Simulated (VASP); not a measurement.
# Ga9As8 (a cell with a defect) in VASP: single point with PBE

Aim: the single point of Ga9As8 (a cell with a defect) with PBE.

Program: VASP 6.6.1. These are calculated values, not measurements. Logs are shortened: lines on timing, memory, paths and dates and some standing lists are left out, and cuts for length are marked.

**1. The cell of the first run**

The cell holds a defect, 17 atoms: a = 7.996 Å, b = 7.996 Å, c = 7.996 Å, α = 60.00°, β = 60.00°, γ = 60.00°.

**2. Single point, PBE**

Contents of INCAR:

```
PREC = Accurate
ENCUT = 400
EDIFF = 1E-6
ISMEAR = 0
SIGMA = 0.05
LREAL = F
LASPH = T
NELM = 120
ALGO = Normal
ISIF = 2
LWAVE = F
LCHARG = F
GGA = PE
NELECT = 156.0
NBANDS = 92
GGA_COMPAT = F
```

Contents of KPOINTS:

```
regular mesh
0
Gamma
  2 2 2
```

Contents of POSCAR:

```
Ga9As8
1.0
    0.0000000000      5.6537000000      5.6537000000
    5.6537000000      0.0000000000      5.6537000000
    5.6537000000      5.6537000000      0.0000000000
Ga As
9 8
Direct
    0.0000000000      0.0000000000      0.0000000000
    0.0000000000      0.0000000000      0.5000000000
    0.0000000000      0.5000000000      0.0000000000
    0.0000000000      0.5000000000      0.5000000000
    0.5000000000      0.0000000000      0.0000000000
    0.5000000000      0.0000000000      0.5000000000
    0.5000000000      0.5000000000      0.0000000000
    0.5000000000      0.5000000000      0.5000000000
    0.2500000000      0.2500000000      0.2500000000
    0.1250000000      0.1250000000      0.1250000000
    0.1250000000      0.1250000000      0.6250000000
    0.1250000000      0.6250000000      0.1250000000
    0.1250000000      0.6250000000      0.6250000000
    0.6250000000      0.1250000000      0.1250000000
    0.6250000000      0.1250000000      0.6250000000
    0.6250000000      0.6250000000      0.1250000000
    0.6250000000      0.6250000000      0.6250000000
```

Potentials or basis: VASP PAW PBE potentials, release 64 (Ga_d, As).

Command:

```sh
$ cat potpaw_PBE.64/Ga_d/POTCAR potpaw_PBE.64/As/POTCAR > POTCAR
$ mpirun -np 1 vasp_std > vasp.out
```

OUTCAR:

```text
PREC = Accurate
   ENCUT = 400
   EDIFF = 1E-6
   ISMEAR = 0
   LREAL = F
   LASPH = T
   NELM = 120
   ISIF = 2
   GGA = PE
   NELECT = 156.0

 ion  position               nearest neighbor table
   1  0.000  0.000  0.000-  10 2.45  11 2.45  12 2.45  14 2.45
   2  0.000  0.000  0.500-  10 2.45  11 2.45  13 2.45  15 2.45   9 2.83
   3  0.000  0.500  0.000-  10 2.45  12 2.45  13 2.45  16 2.45   9 2.83
   4  0.000  0.500  0.500-  11 2.45  12 2.45  13 2.45  17 2.45   9 2.83
   5  0.500  0.000  0.000-  10 2.45  14 2.45  15 2.45  16 2.45   9 2.83
   6  0.500  0.000  0.500-  11 2.45  14 2.45  15 2.45  17 2.45   9 2.83
   7  0.500  0.500  0.000-  12 2.45  14 2.45  16 2.45  17 2.45   9 2.83
   8  0.500  0.500  0.500-  13 2.45  15 2.45  16 2.45  17 2.45
   9  0.250  0.250  0.250-  10 2.45  11 2.45  12 2.45  14 2.45   6 2.83   7 2.83   2 2.83   3 2.83
                             4 2.83   5 2.83
  10  0.125  0.125  0.125-   1 2.45   2 2.45   3 2.45   5 2.45   9 2.45
  11  0.125  0.125  0.625-   1 2.45   2 2.45   4 2.45   6 2.45   9 2.45
  12  0.125  0.625  0.125-   1 2.45   3 2.45   4 2.45   7 2.45   9 2.45
  13  0.125  0.625  0.625-   2 2.45   3 2.45   4 2.45   8 2.45
  14  0.625  0.125  0.125-   1 2.45   5 2.45   6 2.45   7 2.45   9 2.45
  15  0.625  0.125  0.625-   2 2.45   5 2.45   6 2.45   8 2.45
  16  0.625  0.625  0.125-   3 2.45   5 2.45   7 2.45   8 2.45
  17  0.625  0.625  0.625-   4 2.45   6 2.45   7 2.45   8 2.45

  LATTYP: Found a face centered cubic cell.
 ALAT       =    11.3074000000

  Lattice vectors:

 A1 = (   0.0000000000,   5.6537000000,   5.6537000000)
 A2 = (   5.6537000000,   0.0000000000,   5.6537000000)
 A3 = (   5.6537000000,   5.6537000000,   0.0000000000)

Analysis of symmetry for initial positions (statically):
=====================================================================
 Subroutine PRICEL returns:
 Original cell was already a primitive cell.

 Routine SETGRP: Setting up the symmetry group for a
 face centered cubic supercell.

 Subroutine GETGRP returns: Found 24 space group operations
 (whereof 24 operations were pure point group operations)
 out of a pool of 48 trial point group operations.

The static configuration has the point symmetry T_d .

Analysis of symmetry for dynamics (positions and initial velocities):
=====================================================================
 Subroutine PRICEL returns:
 Original cell was already a primitive cell.

 Routine SETGRP: Setting up the symmetry group for a
 face centered cubic supercell.

 Subroutine GETGRP returns: Found 24 space group operations
 (whereof 24 operations were pure point group operations)
 out of a pool of 48 trial point group operations.

The dynamic configuration has the point symmetry T_d .

 Subroutine INISYM returns: Found 24 space group operations
 (whereof 24 operations are pure point group operations),
 and found     1 'primitive' translations

----------------------------------------------------------------------------------------

                                     Primitive cell

  volume of cell :     361.4334

  direct lattice vectors                    reciprocal lattice vectors
     0.000000000  5.653700000  5.653700000    -0.088437660  0.088437660  0.088437660
     5.653700000  0.000000000  5.653700000     0.088437660 -0.088437660  0.088437660
     5.653700000  5.653700000  0.000000000     0.088437660  0.088437660 -0.088437660

  length of vectors
     7.995539218  7.995539218  7.995539218     0.153178521  0.153178521  0.153178521

  position of ions in fractional coordinates (direct lattice)
     0.000000000  0.000000000  0.000000000
     0.000000000  0.000000000  0.500000000
     0.000000000  0.500000000  0.000000000
     0.000000000  0.500000000  0.500000000
     0.500000000  0.000000000  0.000000000
     0.500000000  0.000000000  0.500000000
[... 9 lines left out ...]
     0.625000000  0.625000000  0.125000000
     0.625000000  0.625000000  0.625000000

  ion indices of the primitive-cell ions
   primitive index   ion index
                 1           1
                 2           2
                 3           3
                 4           4
                 5           5
                 6           6
[... 9 lines left out ...]
                16          16
                17          17

----------------------------------------------------------------------------------------

 KPOINTS: regular mesh

Automatic generation of k-mesh.
 Grid dimensions read from file:
 generate k-points for:    2    2    2

 Generating k-lattice:

  Cartesian coordinates                     Fractional coordinates (reciprocal lattice)
    -0.044218830  0.044218830  0.044218830     0.500000000  0.000000000  0.000000000
     0.044218830 -0.044218830  0.044218830     0.000000000  0.500000000  0.000000000
     0.044218830  0.044218830 -0.044218830     0.000000000  0.000000000  0.500000000

  Length of vectors
     0.076589260  0.076589260  0.076589260

  Shift w.r.t. Gamma in fractional coordinates (k-lattice)
     0.000000000  0.000000000  0.000000000

 Subroutine IBZKPT returns following result:
 ===========================================

 Found      3 irreducible k-points:

 Following reciprocal coordinates:
            Coordinates               Weight
  0.000000  0.000000  0.000000      1.000000
  0.500000  0.000000  0.000000      4.000000
  0.500000  0.500000  0.000000      3.000000
   k-points           NKPTS =      3   k-points in BZ     NKDIM =      3   number of bands    NBANDS=     92
   number of dos      NEDOS =    301   number of ions     NIONS =     17
   total plane-waves  NPLWV = 157464
   dimension x,y,z NGX =    54 NGY =   54 NGZ =   54
   dimension x,y,z NGXF=   108 NGYF=  108 NGZF=  108
   ions per type =               9   8
   NGX,Y,Z   is equivalent  to a cutoff of  11.23, 11.23, 11.23 a.u.
   NGXF,Y,Z  is equivalent  to a cutoff of  22.46, 22.46, 22.46 a.u.
 SYSTEM =  unknown system
   PREC   = accura    normal or accurate (medium, high low for compatibility)
   ISTART =      0    job   : 0-new  1-cont  2-samecut
   ICHARG =      2    charge: 1-file 2-atom 10-const
   ISPIN  =      1    spin polarized calculation?
   LNONCOLLINEAR =      F non collinear calculations
   LSORBIT =      F    spin-orbit coupling
   LASPH  =      T    aspherical Exc in radial PAW
   ENCUT  =  400.0 eV  29.40 Ry    5.42 a.u.  13.04 13.04 13.04*2*pi/ulx,y,z
   NELM   =    120;   NELMIN=  2; NELMDL= -5     # of ELM steps
   EDIFF  = 0.1E-05   stopping-criterion for ELM
   LREAL  =      F    real-space projection
   EDIFFG = 0.1E-04   stopping-criterion for IOM
   NSW    =      0    number of steps for IOM
   IBRION =     -1    ionic relax: 0-MD 1-quasi-New 2-CG
   NFREE  =      0    steps in history (QN), initial steepest desc. (CG)
   ISIF   =      2    stress and relaxation
   ISYM   =      2    0-nonsym 1-usesym 2-fastsym
   POTIM  = 0.5000    time-step for ionic-motion
   TEBEG  =    0.0;   TEEND  =   0.0 temperature during run
   PSTRESS=    0.0 pullay stress
   NELECT =     156.0000    total number of electrons
   NUPDOWN=      -1.0000    fix difference up-down
   EMIN   =  10.00;   EMAX   =-10.00  energy-range for DOS
   EFERMI =   0.00;   METHOD = LEGACY
   ISMEAR =     0;   SIGMA  =   0.05  broadening in eV -4-tet -1-fermi 0-gaus
   EFERMI_NEDOS =   21; number of points for ismear=-14 and -15
   IALGO  =     38    algorithm
   IMIX   =      4    mixing-type and parameters
     AMIX     =   0.40;   BMIX     =  1.00
     AMIX_MAG =   1.60;   BMIX_MAG =  1.00
  volume/ion in A,a.u.               =      21.26       143.47
  Fermi-wavevector in a.u.,A,eV,Ry     =   1.237201  2.337971 20.825980  1.530666
  Thomas-Fermi vector in A             =   2.371778
   LORBIT       =      0    0 simple, 1 ext, 2 COOP (PROOUT), +10 PAW based schemes
   GGA     = PE    functional components
   LHFCALC =     F    Hartree Fock is set to
   AEXX    =    0.0000 exact exchange contribution
   IVDW    =     0    specifies the selected vdW correction
   LEPSILON=     F    determine dielectric tensor
   LRPA    =     F    only Hartree local field effects (RPA)
 non-spin polarized calculation
 Gauss-broadening in eV      SIGMA  =   0.05
  energy-cutoff  :      400.00
  volume of cell :      361.43
 maximum number of plane-waves:      6615
 NGX is ok and might be reduce to    54

 number of electron     155.9999979 magnetization

 Free energy of the ion-electron system (eV)
  ---------------------------------------------------
  ext. energy  EPLUGINS =         0.00000000
  ---------------------------------------------------
  free energy    TOTEN  =       -69.46458321 eV

  energy without entropy =      -69.45508026  energy(sigma->0) =      -69.45983173

 E-fermi :   4.8329     XC(G=0):  -9.7950

 val. band max:        4.7953796240   @ k =   0.5000   0.5000   0.0000
 cond. band min:       4.8388381253   @ k =   0.0000   0.0000   0.0000
 fundamental gap:      0.0434585013
 Fermi energy:         4.8328856781

 k-point     1 :       0.0000    0.0000    0.0000
  band No.  band energies     occupation
      1     -10.7760      2.00000
      2     -10.7760      2.00000
      3     -10.7760      2.00000
      4     -10.6876      2.00000
      5     -10.6876      2.00000
      6     -10.5309      2.00000
[... 82 lines left out ...]
     89       7.3685      0.00000
     90       7.3685      0.00000

 k-point     2 :       0.5000    0.0000    0.0000
  band No.  band energies     occupation
      1     -10.7740      2.00000
      2     -10.7732      2.00000
      3     -10.7732      2.00000
      4     -10.6884      2.00000
      5     -10.6884      2.00000
      6     -10.5330      2.00000
[... 82 lines left out ...]
     89       8.4355      0.00000
     90       8.7838      0.00000

 k-point     3 :       0.5000    0.5000    0.0000
  band No.  band energies     occupation
      1     -10.7736      2.00000
      2     -10.7721      2.00000
      3     -10.7721      2.00000
      4     -10.6903      2.00000
      5     -10.6874      2.00000
      6     -10.5197      2.00000
[... 82 lines left out ...]
     89       8.6213      0.00000
     90       8.9316      0.00000
 [bands above 90 left out]

------------------------ aborting loop because EDIFF is reached ----------------------------------------

  FORCE on cell =-STRESS in cart. coord.  units (eV):
  Direction    XX          YY          ZZ          XY          YZ          ZX
  --------------------------------------------------------------------------------------
  -------------------------------------------------------------------------------------
  Total       11.3075617     11.3075617     11.3075617      0.0000000      0.0000000     -0.0000000
  in kB       50.1246408     50.1246408     50.1246408      0.0000000      0.0000000     -0.0000000
  external PRESSURE =      50.1246408 kB  Pullay stress =       0.0000000 kB

 VOLUME and BASIS-vectors are now :
 -----------------------------------------------------------------------------
  energy-cutoff  :      400.00
  volume of cell :      361.43
      direct lattice vectors                 reciprocal lattice vectors
     0.000000000  5.653700000  5.653700000    -0.088437660  0.088437660  0.088437660
     5.653700000  0.000000000  5.653700000     0.088437660 -0.088437660  0.088437660
     5.653700000  5.653700000  0.000000000     0.088437660  0.088437660 -0.088437660

 POSITION                                       TOTAL-FORCE (eV/Angst)
 -----------------------------------------------------------------------------------
      0.00000      0.00000      0.00000        -0.000000     -0.000000      0.000000
      2.82685      2.82685      0.00000        -0.000000     -0.000000     -1.053153
      2.82685      0.00000      2.82685        -0.000000     -1.053153      0.000000
      5.65370      2.82685      2.82685         1.053153     -0.000000      0.000000
      0.00000      2.82685      2.82685        -1.053153     -0.000000      0.000000
      2.82685      5.65370      2.82685        -0.000000      1.053153      0.000000
[... 9 lines left out ...]
      4.24027      4.24027      7.06712         0.086747      0.086747     -0.086747
      7.06712      7.06712      7.06712        -0.086747     -0.086747     -0.086747
 -----------------------------------------------------------------------------------
    total drift:                                0.000004      0.000004      0.000006

  FREE ENERGIE OF THE ION-ELECTRON SYSTEM (eV)
  ---------------------------------------------------
  free  energy   TOTEN  =       -69.4645832062 eV

  energy  without entropy=      -69.4550802602  energy(sigma->0) =      -69.45983173
```

Run time: 5.3 min. Hardware: 1 thread of Intel Xeon 8259CL, shared host; peak memory 0.38 GiB.

Results:

```yaml
Free_energy: -69.4646 eV
Largest_force: 1.256 eV/Å
```

Forces on the atoms (eV/Å):
```
Ga   0.000  0.000  0.000
Ga   0.000  0.000 -1.053
Ga   0.000 -1.053  0.000
Ga   1.053  0.000  0.000
Ga  -1.053  0.000  0.000
Ga   0.000  1.053  0.000
Ga   0.000  0.000  1.053
Ga   0.000  0.000  0.000
Ga   0.000  0.000  0.000
As  -0.725 -0.725 -0.725
As   0.725  0.725 -0.725
As   0.725 -0.725  0.725
As  -0.087  0.087  0.087
As  -0.725  0.725  0.725
As   0.087 -0.087  0.087
As   0.087  0.087 -0.087
As  -0.087 -0.087 -0.087
```

Caveat: the k points lie up to 0.48 Å⁻¹ apart; the cell carries a net charge on a neutralising background, which shifts energy and pressure; the cell is charged against a uniform background, so pressure and absolute levels hang on convention.
